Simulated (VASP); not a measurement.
GaCo4, 5 atoms in the cell. The structure is cubic, space group F-43m (No. 216). The conventional cell has a = 6.148 Å, b = 6.148 Å, c = 6.148 Å, α = 90.00°, β = 90.00°, γ = 90.00°. Ga (site symmetry -43m) has 12 Co at 2.57 Å within 3.4 Å. Within 2.7 Å of Co (site symmetry 3m) lie 6 Co at 2.02 to 2.33 Å and 3 Ga at 2.57 Å. The cell was generated, and may not be a known phase.

- Program: VASP 6.6.1
- Task: relaxation of cell and atoms
- Functional: PBE
- Potentials or basis: VASP PAW PBE potentials, release 64 (Ga_d, Co)
- Cutoff: 600 eV
- k mesh: 6 × 6 × 6
- Occupations: gaussian, width 0.1 eV
- Spin: collinear spin, ferromagnetic start
- Starting moments: [0.0, 3.0, 3.0, 3.0, 3.0] μB
- Dipole correction: no
- Further INCAR settings: ALGO = Fast; EDIFF = 1e-07; IBRION = 2; EDIFFG = -0.04; NSW = 90; ISIF = 3

Potentials or basis: VASP PAW PBE potentials, release 64 (Ga_d, Co).

The run is started by

```console
$ cat potpaw_PBE.64/Ga_d/POTCAR potpaw_PBE.64/Co/POTCAR > POTCAR
$ mpirun -np 1 vasp_std > vasp.out
```

Hardware: 1 thread of AMD EPYC 9R45 96-Core Processor (Zen 5), on a shared host.

Problem. Estimate the wall time of this run.

Solution. It took 13 min on 1 thread of AMD EPYC 9R45 96-Core Processor (Zen 5), on a shared host, peak memory 0.25 GiB. Counts: scf iterations 175, k points 16, ion steps 11.
